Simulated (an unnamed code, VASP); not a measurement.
# Two plane-wave programs on Al2O3

Contents of POSCAR:

```
Al2O3
1.0
    4.7135227740     -2.6865918020      0.0000000000
    4.7135227740      2.6865918020      0.0000000000
    0.0000000000      0.0000000000      4.9296434453
Al O
4 6
Direct
    0.9925494338      0.6712779167      0.9317266321
    0.3287220833      0.0074505662      0.9317266321
    0.6712779167      0.9925494338      0.4317266321
    0.0074505662      0.3287220833      0.4317266321
    0.7808976515      0.2191023485      0.4891345020
    0.8987415551      0.6590555385      0.5875761169
    0.3409444615      0.1012584449      0.5875761169
    0.6590555385      0.8987415551      0.0875761169
    0.1012584449      0.3409444615      0.0875761169
    0.2191023485      0.7808976515      0.9891345020
```

INCAR.step1

```
PREC = Accurate ; ENCUT = 660
ISMEAR = 0 ; SIGMA = 0.05
LREAL = F ; LASPH = T
NELM = 120 ; NBANDS = 35
GGA = PE ; ALGO = Normal
EDIFF = 1E-5 ; LWAVE = T
LCHARG = F ; GGA_COMPAT = F
```

The input INCAR.step2:

```
PREC = Accurate ; ENCUT = 660
EDIFF = 1E-6 ; ISMEAR = 0
SIGMA = 0.05 ; LREAL = F
LASPH = T ; NELM = 120
ALGO = Normal ; ISIF = 2
LWAVE = F ; LCHARG = F
METAGGA = R2SCAN ; LMIXTAU = T
NBANDS = 35 ; ISTART = 1
GGA_COMPAT = F
```

KPOINTS

```
Automatic mesh
0
Gamma
  6 6 6
```

Input for the unnamed code:

```yaml
crystal:
  lattice:
    - [4.713522774, -2.686591802, 0.0]
    - [4.713522774, 2.686591802, 0.0]
    - [0.0, 0.0, 4.9296434453]
  atoms:
    - { symbol: Al, position: [0.9925494338, 0.6712779167, 0.9317266321] }
    - { symbol: Al, position: [0.3287220833, 0.0074505662, 0.9317266321] }
    - { symbol: Al, position: [0.6712779167, 0.9925494338, 0.4317266321] }
    - { symbol: Al, position: [0.0074505662, 0.3287220833, 0.4317266321] }
    - { symbol: O, position: [0.7808976515, 0.2191023485, 0.489134502] }
    - { symbol: O, position: [0.8987415551, 0.6590555385, 0.5875761169] }
    - { symbol: O, position: [0.3409444615, 0.1012584449, 0.5875761169] }
    - { symbol: O, position: [0.6590555385, 0.8987415551, 0.0875761169] }
    - { symbol: O, position: [0.1012584449, 0.3409444615, 0.0875761169] }
    - { symbol: O, position: [0.2191023485, 0.7808976515, 0.989134502] }
basis:
  ecutwfc: 500
kpoints:
  mp_grid: { grid: [6, 6, 6] }
hamiltonian:
  xc: r2scan
scf:
  occupations: { method: gaussian, width: 0.05 }
output:
  forces: true
  stress: true
  eigenvalues: true
  write_density: true
  write_potential: true
  elf: true
  volumetric_format: npy
```

Change from the starting cell: strain -0.0250 x Voigt [1, 1, 0, 0, 0, 0], atoms carried along.

Alike in both runs: task single point; functional r2SCAN; k mesh 6 × 6 × 6; occupations gaussian, width 0.05 eV; no spin polarisation.

```csv
,VASP,unnamed code
version,VASP 6.6.1,unnamed code
potentials or method,"VASP PAW PBE potentials, release 64 (Al, O)","scalar-relativistic, plane waves, PAW"
plane-wave cutoff (eV),660,500
valence electrons in the cell,48,48
```

The unnamed code gave:

| Property | Result |
| --- | --- |
| gap on the k mesh at the Fermi level (eV) | 5.32 |
| least direct gap on the mesh (eV) | 5.32 |
| pressure (GPa) | 9.4 |
| traceless stress, the component that is largest in VASP (GPa) | -6.02 |
| rms of the force components (eV/Å) | 0.364 |

Question: Which values does VASP return?

Answer: gap on the k mesh at the Fermi level (eV): 5.33; least direct gap on the mesh (eV): 5.33; pressure (GPa): 9.3; traceless stress, the component that is largest in VASP (GPa): -6.32; rms of the force components (eV/Å): 0.389.

VASP's potentials were made for PBE, not for r2SCAN. Atom by atom the forces differ by 0.029 eV/Å (rms over components).

Cost of the runs:

|  | unnamed code | VASP |
| --- | --- | --- |
| wall time | 31 s | not given |
| run on | 2 threads | 1 core |
| processor | Arm Neoverse V1 | Intel Xeon 8259CL |
| launch command | `dft run input.yaml --threads 2 --pin off --max-ram 5120MiB --backend cpu --events-out ev --progress --plain --runs-dir out` | `mpirun -np 1 vasp_std > vasp.out` |

Each time is that of a single run on a shared host, so it is rough. A run may also have computed things that aren't shown. The unnamed code was a development build. These times show the scale of the cost.
